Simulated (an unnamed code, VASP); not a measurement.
MnO: VASP beside the unnamed code

INCAR

```
SYSTEM = MnO
PREC = Accurate
ENCUT = 600
EDIFF = 1E-6
ISMEAR = -1
SIGMA = 0.1
LREAL = .False.
LASPH = .True.
NELM = 120
ALGO = Normal
ISIF = 2
LWAVE = .False.
LCHARG = .False.
GGA = PE
NBANDS = 16
GGA_COMPAT = .False.
```

Contents of KPOINTS:

```
regular mesh
0
Gamma
  7 7 7
  0 0 0
```

The input POSCAR:

```
MnO
1.0
    0.0000000000      2.1029520000      2.1029520000
    2.1029520000      0.0000000000      2.1029520000
    2.1029520000      2.1029520000      0.0000000000
Mn O
1 1
Direct
    0.0000000000      0.0000000000      0.0000000000
    0.5000000000      0.5000000000      0.5000000000
```

Input for the unnamed code:

```yaml
crystal:
  lattice:
    - [0.0, 2.102952, 2.102952]
    - [2.102952, 0.0, 2.102952]
    - [2.102952, 2.102952, 0.0]
  atoms:
    - { symbol: Mn, position: [0.0, 0.0, 0.0] }
    - { symbol: O, position: [0.5, 0.5, 0.5] }
  symmetry: { tolerance: 0.0003 }
kpoints:
  mp_grid: { grid: [7, 7, 7], shift: [0, 0, 0] }
magnetization:
  spin_polarized: false
scf:
  occupations: { method: fermi_dirac }
hamiltonian:
  pseudopotentials: { kind: paw }
  xc: pbe
basis:
  ecutwfc: 420
output:
  forces: true
  stress: true
  eigenvalues: true
```

Alike in both runs: task single point; functional PBE; k mesh 7 × 7 × 7; no spin polarisation.

```csv
,VASP,unnamed code
version,VASP 6.6.1,unnamed code
potentials or method,"VASP PAW PBE potentials, release 64 (Mn_pv, O), cutoff 600 eV",PAW plane waves
occupations,"fermi-dirac, width 0.1 eV",fermi-dirac
valence electrons in the cell,19,21
```

The unnamed code gave:

```
gap on the k mesh at the Fermi level (eV) : none
pressure (GPa)                            : -14.0
```

**Question.** Estimate VASP's values.

**Answer.** gap on the k mesh at the Fermi level (eV): none; pressure (GPa): -13.6.

A gap of «none» marks a metal or a gap that the smearing closes. VASP's potentials hold 19 valence electrons a cell and the unnamed code's 21, so a difference there can come from the potentials and not from the codes.

The k mesh is coarse, so the values compare programs but aren't converged.

Cost of the runs:

- unnamed code: 0.43 s of wall time on 1 thread of an Intel Xeon 6975P-C (Granite Rapids), started by `dft run input.yaml --threads 1 --pin off --max-ram 2560MiB --backend cpu --events-out ev --progress --plain --runs-dir out`.

Each run was timed once on a shared host, so it is rough. A run may also have computed things that aren't shown. The unnamed code was a development build.
